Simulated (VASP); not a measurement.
A run of VASP 6.6.1:

INCAR

```
SYSTEM = Ir3C
PREC = Accurate ; ENCUT = 520
EDIFF = 1E-6 ; ISMEAR = 0
SIGMA = 0.1 ; LREAL = .False.
LASPH = .True. ; NELM = 80
ALGO = Normal ; ISIF = 2
LWAVE = .False. ; LCHARG = .False.
LDIPOL = .True. ; IDIPOL = 3
DIPOL = 0.5 0.5 0.348 ; GGA = PE
NBANDS = 24
```

KPOINTS

```
Automatic mesh
0
Gamma
  10 10 1
  0 0 0
```

Contents of POSCAR:

```
Ir3C
1.0
    2.7367600872      0.0000000000      0.0000000000
    0.0000000000      2.7367600872      0.0000000000
    0.0000000000      0.0000000000     19.1883373414
Ir C
3 1
Direct
    0.5000000000      0.5000000000      0.2084599582
    0.0000000000      0.0000000000      0.3045662606
    0.5000000000      0.5000000000      0.4006776202
    0.6666666667      0.8333333333      0.4785929979
```

Potentials or basis: VASP PAW PBE potentials, release 64 (Ir, C).

The run is started by

```sh
$ cat potpaw_PBE.64/Ir/POTCAR potpaw_PBE.64/C/POTCAR > POTCAR
$ mpirun -np 1 vasp_std > vasp.out
```

Hardware: 1 thread of Intel Xeon 8259CL, on a shared host.

Question: How long does it take, and how much memory?

Answer: Run time: 7 min on 1 thread of Intel Xeon 8259CL (shared host), peak memory 0.33 GiB. Counts: scf iterations 26, k points 52.
